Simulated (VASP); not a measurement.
Set up this calculation in VASP 6.6.1, as the native input.

| Quantity | Value |
| --- | --- |
| Task | single point |
| Functional | PBE |
| Dispersion | D3(BJ) |
| Potentials or basis | VASP PAW PBE potentials, release 64 (Sb) |
| Cutoff | 520 eV |
| k mesh | 18 × 18 × 10 |
| Occupations | gaussian, width 0.15 eV |
| Spin | no spin polarisation |
| Dipole correction | no |
| Further INCAR settings | ALGO = Normal; EDIFF = 1e-06; NBANDS = 12 |

The structure of Sb lies in POSCAR:

```
Sb
1.0
    3.3690001795      0.0000000000      0.0000000000
   -1.6845000898      2.9176397408      0.0000000000
    0.0000000000      0.0000000000      5.4899000000
Sb
2
Direct
    0.3333333333      0.6666666667      0.2500000000
    0.6666666667      0.3333333333      0.7500000000
```

This isn't the form of Sb at room conditions, which is rhombohedral.

This cell differs from its parent crystal: strain +0.000 along x and y, +0.030 along z.

These files were run (other wordings do the same):

INCAR

```
SYSTEM = Sb
PREC = Accurate
ENCUT = 520
EDIFF = 1E-6
ISMEAR = 0
SIGMA = 0.15
LREAL = .False.
LASPH = .True.
NELM = 100
ALGO = Normal
ISIF = 2
LWAVE = .False.
LCHARG = .False.
GGA = PE
IVDW = 12
NBANDS = 12
```

KPOINTS

```
Automatic mesh
0
Gamma
  18 18 10
  0 0 0
```

Potentials or basis: VASP PAW PBE potentials, release 64 (Sb).

Run with:

```sh
$ cat potpaw_PBE.64/Sb/POTCAR > POTCAR
$ mpirun -np 1 vasp_std > vasp.out
```

Results of the run:

```json
{
  "Pressure": "-2.2 GPa",
  "Band gap on the k mesh": "zero (bands 5 and 6 overlap by 7.56 eV)",
  "Dispersion energy per atom": "-0.524 eV"
}
```

Caveat: the cell differs from its parent crystal (strain +0.000 along x and y, +0.030 along z); spin-orbit coupling is left out, which moves the levels of the heavy elements.

Wall time 100 s on 1 thread of AMD EPYC 7R13 Processor (Zen 3) (shared host), peak memory 0.24 GiB.
